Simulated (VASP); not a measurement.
# Si11RuO24 (a cell with a defect) in VASP: further runs, part 2 of 2

VASP 6.6.1. Earlier steps stand in the parts before.

### 3 Single point, PBE, collinear spin, ferromagnetic start

INCAR reads:

```
  PREC = Accurate
  ENCUT = 520
  EDIFF = 1E-6
  ISMEAR = 0
  SIGMA = 0.01
  LREAL = Auto
  LASPH = T
  NELM = 200
  ALGO = Normal
  ISIF = 2
  LWAVE = F
  LCHARG = F
  ISPIN = 2
  MAGMOM = 0 0 0 0 0 0 0 0 0 0 0 0 0 0 0 0 0 0 0 0 0 0 0 0 0 0 0 0 0 0 0 0 0 0 0 3
  LORBIT = 11
  NUPDOWN = 3.0
  LMAXMIX = 4
  GGA = PE
  NBANDS = 129
  NELECT = 201.0
  GGA_COMPAT = F
```

KPOINTS reads:

```
Automatic mesh
0
Gamma
  1 1 1
  0.25 0.25 0.25
```

POSCAR reads:

```
Si11RuO24
1.0
   -2.5104095100      4.3481568300      5.5092742100
    5.0208190300      0.0000000000      5.5092742100
    5.0208190300      8.6963136500      0.0000000000
Si O Ru
11 24 1
Direct
    0.4019287620      0.9261900589      0.0386757088
    0.9216246413      0.4220127044      0.2736147827
   -0.0016585716     -0.0027023996      0.2591112112
    0.5017101652      0.5016891522      0.0094949366
    0.0783044095      0.5748326528      0.4533036838
    0.5920202217      0.0754688403      0.2039941961
    0.3875684194      0.9602802385      0.5382011609
    0.9005376289      0.4311997018      0.7867971294
    0.0026884370      0.0029898374      0.7702601617
    0.1083045139      0.5705701598      0.9422328888
    0.6189152703      0.0388686022      0.7091223646
    0.0656492476      0.4773224587      0.3359836855
    0.5518786738      0.9701533730      0.1030903167
    0.0641796988      0.8071645330      0.3883904774
    0.5718783054      0.3093418373      0.1335521117
    0.1760738696      0.0239118289      0.1116506903
    0.6935104472      0.5320391262      0.3510430090
    0.3022016614      0.4618787027      0.4783767825
    0.8118609444      0.9707097379      0.2250097384
    0.4263272243      0.6909216724      0.0766963457
    0.9381567016      0.1892234677      0.3226134462
    0.4313367346      0.0461940083      0.3635834178
    0.9505043337      0.5178352930      0.1003360298
    0.0698716341      0.4817459378      0.8284640245
    0.5666920266      0.9598534836      0.5972471209
    0.0880821728      0.8075702019      0.8859800172
    0.6317133597      0.2725850233      0.6270328791
    0.1751395968      0.0669460337      0.6232746392
    0.6833492328      0.5395452284      0.8652883532
    0.3301349239      0.4681891681      0.9595448594
    0.8387595163      0.9415081141      0.7289987252
    0.3662292863      0.7299325040      0.5793247856
    0.9134639446      0.1951555765      0.8357038208
    0.4502295351      0.0229953875      0.8614762251
    0.9226319281      0.5202226831      0.6097465952
    0.5019229602      0.5023573056      0.5229253115
```

Potentials or basis: VASP PAW PBE potentials, release 64 (Si, O, Ru_pv).

Started as:

```
> cat potpaw_PBE.64/Si/POTCAR potpaw_PBE.64/O/POTCAR potpaw_PBE.64/Ru_pv/POTCAR > POTCAR
> mpirun -np 1 vasp_std > vasp.out
```

Wall time 7.6 min (1 thread of Oxide Virtual Turin-like, shared host); peak memory 0.72 GiB.

It converged, with:

```
Free energy                                           : -282.1673 eV
Largest force                                         : 0.050 eV/Å
Net moment                                            : 3.00 μB per cell
Site moments                                          : Si +0.00, +0.01, -0.00 (each value once); O +0.01, +0.00, +0.18, +0.20 (each value once); Ru +1.83 μB
Valence electrons inside the program's atomic spheres : Si 1.60, 1.62, 1.61, 1.59 (each value once); O 5.23, 5.24, 5.06, 5.07, 5.22, 5.08 (each value once); Ru 12.49
```

Forces in eV/Å, atoms in the order of the input:
```
Si   0.008 -0.016  0.008
Si   0.003 -0.002  0.006
Si   0.009  0.018 -0.003
Si   0.006  0.018  0.002
Si  -0.012 -0.002 -0.003
Si  -0.009  0.005 -0.011
Si  -0.003 -0.017  0.012
Si   0.000 -0.020  0.006
Si   0.005  0.010  0.000
Si  -0.011 -0.005 -0.002
Si  -0.021 -0.015 -0.011
O    0.010 -0.005 -0.009
O    0.017 -0.013 -0.004
O   -0.003 -0.017  0.006
O   -0.006 -0.010 -0.002
O    0.000  0.010 -0.003
O   -0.004 -0.010  0.013
O   -0.003 -0.011 -0.017
O    0.010  0.001  0.005
O   -0.002 -0.014  0.001
O   -0.011 -0.009 -0.002
O   -0.021 -0.002  0.017
O   -0.017 -0.002  0.015
O    0.008 -0.001 -0.005
O    0.010 -0.003 -0.014
O   -0.008  0.001 -0.007
O    0.003 -0.003  0.006
O    0.013  0.011 -0.019
O    0.004  0.007  0.000
O    0.010  0.009  0.008
O    0.002  0.013  0.009
O   -0.011  0.003 -0.009
O    0.004 -0.004  0.005
O   -0.006  0.016 -0.002
O    0.003  0.015 -0.003
Ru   0.024  0.043  0.008
```

Caveat: the k points lie up to 0.92 Å⁻¹ apart, too coarse for converged energies, forces and pressures; the cell carries a net charge on a neutralising background, which shifts energy and pressure; the total moment is fixed, so each spin has its own Fermi level and the state may be an excited one.

### 4 Single point, LDA, collinear spin, ferromagnetic start

INCAR reads:

```
SYSTEM = Si11RuO24
PREC     = Accurate       ! precision mode
ENCUT    = 520            ! plane-wave cutoff, eV
EDIFF    = 1E-6           ! SCF threshold, eV
ISMEAR   = -1             ! smearing method
SIGMA    = 0.01           ! smearing width, eV
LREAL    = Auto         
LASPH    = .True.         ! aspherical terms in the spheres
NELM     = 200            ! most SCF steps
ALGO     = Normal         ! electronic algorithm
ISIF     = 2              ! what is computed and relaxed
LWAVE    = .False.        ! write WAVECAR
LCHARG   = .True.         ! write CHGCAR
ISPIN    = 2              ! spin polarisation
MAGMOM   = 0 0 0 0 0 0 0 0 0 0 0 0 0 0 0 0 0.04 0.04 0 0 0 0 0 0 0 0 0.03 0 0 0 0 0.04 0 0 0 0.57 ! initial moments
LORBIT   = 11             ! projections on sites
NUPDOWN  = 1.0            ! fixed moment
LMAXMIX  = 4              ! l up to which the mixer works
LELF     = .True.         ! ELF
LVHAR    = .True.       
NELECT   = 203.0        
NBANDS   = 129            ! bands
GGA_COMPAT= .False.
```

KPOINTS is that of step 3.

POSCAR reads:

```
Si11RuO24
1.0
   -2.5104095144      4.3481568267      5.5092742089
    5.0208190287      0.0000000000      5.5092742089
    5.0208190287      8.6963136534      0.0000000000
Si O Ru
11 24 1
Direct
    0.4057585579      0.9133924906      0.0426364263
    0.8855681487      0.4346396591      0.2695430512
   -0.0018984304     -0.0026400734      0.2653612124
    0.5043007104      0.4904407216      0.0122472757
    0.0812050153      0.5685562351      0.4473901681
    0.5952245257      0.0590576890      0.2076704970
    0.4155842144      0.9416094492      0.5464827989
    0.9102121943      0.4270385781      0.7818574459
    0.0060676196      0.0001782956      0.7625177033
    0.1100877651      0.5671862341      0.9383969027
    0.5954097967      0.0919014358      0.7147275460
    0.0179582736      0.5043830205      0.3332697590
    0.5636820092      0.9577845348      0.0993454470
    0.0511820949      0.8085301997      0.3968832009
    0.5570440196      0.2946090815      0.1390574067
    0.1851054577      0.0134507357      0.1224726647
    0.6547201554      0.5283056943      0.3164600511
    0.3040818637      0.4578248393      0.4454723400
    0.8219032001      0.9742328606      0.2153473165
    0.4274479117      0.6792893273      0.0797274145
    0.9357798104      0.1940089217      0.3211727436
    0.4468751411      0.0073183042      0.3684901561
    0.9517585133      0.5043240050      0.0911368053
    0.0795187912      0.4845802080      0.8187092536
    0.5538410241      1.0404886764      0.5838283680
    0.0755364125      0.8052191042      0.8862080635
    0.5682190522      0.3233766801      0.6896384907
    0.1828152798      0.0310533942      0.6150012421
    0.6969005112      0.5193548389      0.8771281747
    0.3299229372      0.4698646067      0.9594323269
    0.8199856465      0.9748423982      0.7261765751
    0.4714703766      0.7073780586      0.6140573865
    0.9444934556      0.1887319547      0.8298301829
    0.4423391269      0.0054862810      0.8674976274
    0.9276776072      0.5172366245      0.6087189125
    0.4926463195      0.5125814210      0.5150809088
```

Potentials or basis: VASP PAW LDA potentials, release 64 (Si, O, Ru_pv).

Started as:

```
> cat potpaw_LDA.64/Si/POTCAR potpaw_LDA.64/O/POTCAR potpaw_LDA.64/Ru_pv/POTCAR > POTCAR
> mpirun -np 1 vasp_std > vasp.out
```

Wall time 7.3 min (1 thread of Oxide Virtual Turin-like, shared host); peak memory 0.46 GiB.

Results (log left out):

- Free energy: -303.1043 eV
- Largest force: 0.488 eV/Å
- Net moment: 1.00 μB per cell
- Site moments: Si -0.00, +0.00 (each value once); O +0.00, -0.00, +0.04, +0.03 (each value once); Ru +0.71 μB
- Valence electrons inside the program's atomic spheres: Si 1.65, 1.66, 1.64 (each value once); O 5.22, 5.21, 5.20, 5.07, 5.08, 5.06 (each value once); Ru 12.47

Forces in eV/Å, atoms in the order of the input:
```
Si  -0.001 -0.026 -0.016
Si  -0.075  0.019  0.034
Si  -0.014  0.033 -0.004
Si   0.007  0.011  0.008
Si   0.061 -0.052 -0.027
Si  -0.042  0.000 -0.004
Si   0.080 -0.095  0.081
Si   0.026 -0.009  0.005
Si   0.027  0.036 -0.008
Si  -0.062 -0.029  0.003
Si  -0.079  0.000 -0.080
O    0.147  0.015 -0.130
O    0.282 -0.034 -0.114
O   -0.196 -0.287 -0.123
O   -0.160 -0.167 -0.089
O   -0.100  0.237 -0.138
O    0.141  0.395 -0.172
O    0.281  0.249  0.312
O    0.282  0.054  0.090
O   -0.124 -0.202  0.170
O   -0.090 -0.310  0.099
O   -0.110  0.217  0.184
O   -0.050  0.197  0.120
O    0.288  0.027 -0.190
O    0.157  0.100 -0.253
O   -0.169 -0.240 -0.115
O   -0.088 -0.423 -0.009
O   -0.110  0.315 -0.089
O   -0.130  0.161 -0.178
O    0.263  0.031  0.129
O    0.314  0.025  0.169
O   -0.283 -0.363 -0.122
O   -0.121 -0.297  0.119
O   -0.088  0.221  0.184
O   -0.174  0.199  0.158
Ru  -0.088 -0.006 -0.003
```

Caveat: the k points lie up to 0.92 Å⁻¹ apart, too coarse for converged energies, forces and pressures; the cell carries a net charge on a neutralising background, which shifts energy and pressure; the total moment is fixed, so each spin has its own Fermi level and the state may be an excited one.
